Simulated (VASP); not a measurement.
Runs of VASP 6.6.1 on Au. The structure is that of space group Fm-3m (No. 225), or close to it. The cells are those of the table. 

| cell | gap on the mesh (eV) | pressure (GPa) |
| --- | --- | --- |
| a = 2.560 Å, angles 60.0°, 1 atom | none | 189.3 |
| a = 2.732 Å, angles 60.0°, 1 atom | none | (a) |
| a = 2.835 Å, angles 60.0°, 1 atom | none | 20.7 |
| a = 2.432 Å, angles 60.0°, 1 atom | none | 393.8 |

Alike in all rows: task single point; level PBE; potentials or basis VASP PAW PBE potentials, release 64 (Au); no spin polarisation; k mesh 22 × 22 × 22; cutoff (eV) 500; smearing gaussian 0.05 eV.

Q: Fill in the values left out.

A: (a) 58.1.

Caveats: the cell stands under pressure; spin-orbit coupling is left out, which moves the levels of the heavy elements.

A k mesh can miss the band edges, and the runs leave out spin-orbit coupling on Au.

A gap of «none» marks levels without a gap at the run's occupations.

Cost: 4 timed runs behind this (PBE single point) took 34 to 64 s of wall time each, on one MPI rank of Intel Xeon (Emerald Rapids) or Intel Xeon 8481C. Launch command: `mpirun -np 1 vasp_std > vasp.out`. The hosts were shared with other jobs.
